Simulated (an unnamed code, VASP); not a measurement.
## Mg2Ge3N: VASP beside the unnamed code

```
Mg Ge N
1.0
     3.27375    0.00000    0.00000
    -1.63687    2.83515    0.00000
     0.00000    0.00000    9.00751
Mg Ge N
2 3 1
Direct
  0.66667 0.33333 0.35839
  0.33333 0.66667 0.64161
  0.66667 0.33333 0.77690
  0.33333 0.66667 0.22310
  0.00000 0.00000 0.50000
  0.00000 0.00000 0.00000
```

Change from the starting cell: species swapped into the Li2AgF3 type (P-3m1, No. 164).

Alike in both runs: task single point; functional PBE; k mesh 6 × 6 × 2; occupations gaussian, width 0.1 eV; no spin polarisation.

|  | VASP | unnamed code |
| --- | --- | --- |
| version | VASP 6.6.1 | unnamed code |
| potentials or method | VASP PAW PBE potentials, release 64 (Mg, Ge_d, N) | scalar-relativistic, plane waves, PAW |
| plane-wave cutoff (eV) | 520 | 420 |
| valence electrons in the cell | 51 | 67 |

```csv
,VASP,unnamed code,unnamed code less VASP
gap on the k mesh at the Fermi level (eV),none,none,-
rms of the force components (eV/Å),2.722,2.701,-0.0217
```

Atom by atom the forces differ by 0.022 eV/Å (rms over components). A gap of «none» marks a metal or a gap that the smearing closes. VASP's potentials hold 51 valence electrons a cell and the unnamed code's 67, so a difference there can come from the potentials and not from the codes.

The k mesh is coarse, so the values compare programs but aren't converged.

Run times:

|  | VASP | unnamed code |
| --- | --- | --- |
| wall time | not given | 8.7 s |
| run on | 1 core | 1 thread |
| processor | AMD EPYC 9R45 (Zen 5) | Intel Xeon at 2.5 GHz (Skylake/Cascade Lake) |
| launch command | `mpirun -np 1 vasp_std > vasp.out` | `dft run input.yaml --threads 1 --pin off --max-ram 2560MiB --backend cpu --events-out ev --progress --plain --runs-dir out` |

Each time is that of a single run on a shared host, so it is rough. A run may also have computed things that aren't shown. The unnamed code was a development build.
